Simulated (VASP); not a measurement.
Input of a VASP 6.6.1 run:

File INCAR:

```
SYSTEM = Mo
PREC = Accurate
ENCUT = 520
EDIFF = 1E-8
ISMEAR = -1
SIGMA = 0.05
LREAL = .FALSE.
LASPH = .TRUE.
NELM = 100
ALGO = Normal
ISIF = 2
LWAVE = .FALSE.
LCHARG = .FALSE.
GGA = PE
LEFG = .TRUE.
NBANDS = 21
```

File KPOINTS:

```
regular mesh
0
G
  11 11 11
  0 0 0
```

The input POSCAR:

```
Mo
1.0
    0.0000000000      2.8675406481      2.8675406481
    2.8675406481      0.0000000000      2.8675406481
    2.8675406481      2.8675406481      0.0000000000
Mo
2
Direct
    0.0000000000      0.0000000000      0.0000000000
    0.2500000000      0.2500000000      0.2500000000
```

Potentials or basis: VASP PAW PBE potentials, release 64 (Mo_sv).

Launch:

```console
$ cat potpaw_PBE.64/Mo_sv/POTCAR > POTCAR
$ mpirun -np 1 vasp_std > vasp.out
```

Q: What does it give for the band gap on the k mesh?

A: Zero (bands 14 and 15 overlap by 0.47 eV).

Q: What does it give for the pressure?

A: -2.2 GPa.

Cost: the VASP run behind this (2 atoms in its input) took 80 s (wall time) on one MPI rank of Intel Xeon 8259CL. The host was shared, so the time is rough.
